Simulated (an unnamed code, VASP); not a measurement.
TaN: VASP beside the unnamed code

INCAR

```
SYSTEM = TaN
  PREC = Accurate
  ENCUT = 700
  EDIFF = 1E-6
  ISMEAR = 0
  SIGMA = 0.15
  LREAL = .FALSE.
  LASPH = .TRUE.
  NELM = 120
  ALGO = Normal
  ISIF = 2
  LWAVE = .FALSE.
  LCHARG = .FALSE.
  GGA = PS
  NBANDS = 16
  GGA_COMPAT = .FALSE.
```

Contents of KPOINTS:

```
regular mesh
0
G
  18 18 16
  0 0 0
```

Contents of POSCAR:

```
TaN
1.0
    2.8875000000      0.0000000000      0.0000000000
   -1.4437500000      2.5006483534      0.0000000000
    0.0000000000      0.0000000000      2.8349000000
Ta N
1 1
Direct
    0.3333333333      0.6666666667      0.5000000000
    0.0000000000      0.0000000000      0.0000000000
```

Input for the unnamed code:

```yaml
crystal:
  lattice:
    - [2.8875, 0.0, 0.0]
    - [-1.44375, 2.5006483534, 0.0]
    - [0.0, 0.0, 2.8349]
  atoms:
    - { symbol: Ta, position: [0.3333333333, 0.6666666667, 0.5] }
    - { symbol: "N", position: [0.0, 0.0, 0.0] }
basis:
  ecutwfc: 520.0
kpoints:
  mp_grid: { grid: [18, 18, 16] }
hamiltonian:
  xc: pbesol
scf:
  occupations: { method: gaussian, width: 0.15 }
output:
  forces: true
  stress: true
  eigenvalues: true
```

Alike in both runs: task single point; functional PBEsol; k mesh 18 × 18 × 16; occupations gaussian, width 0.15 eV; no spin polarisation.

```csv
,VASP,unnamed code
version,VASP 6.6.1,unnamed code
potentials or method,"VASP PAW PBE potentials, release 64 (Ta_sv_GW, N)","scalar-relativistic, plane waves, PAW"
plane-wave cutoff (eV),700,520
valence electrons in the cell,18,18
```

```csv
,VASP,unnamed code,unnamed code less VASP
gap on the k mesh at the Fermi level (eV),none,none,-
pressure (GPa),15.0,14.9,-0.10
"traceless stress, the component that is largest in VASP (GPa)",1.27,1.16,-0.110
```

VASP's potentials were made for PBE, not for PBEsol. A gap of «none» marks a metal or a gap that the smearing closes. The functional is the same, so the differences come from potentials, cutoffs and numerics.

Spin-orbit coupling is off throughout.

Cost of the runs:

- unnamed code: 2.8 s of wall time on 1 thread of an AMD EPYC 9R45 (Zen 5), started by `dft run input.yaml --threads 1 --pin off --max-ram 2048MiB --backend cpu --events-out ev --progress --plain --runs-dir out`.

Each run was timed once on a host shared with other jobs, which can slow it. A time includes anything else that the run computed. The unnamed code was a development build.
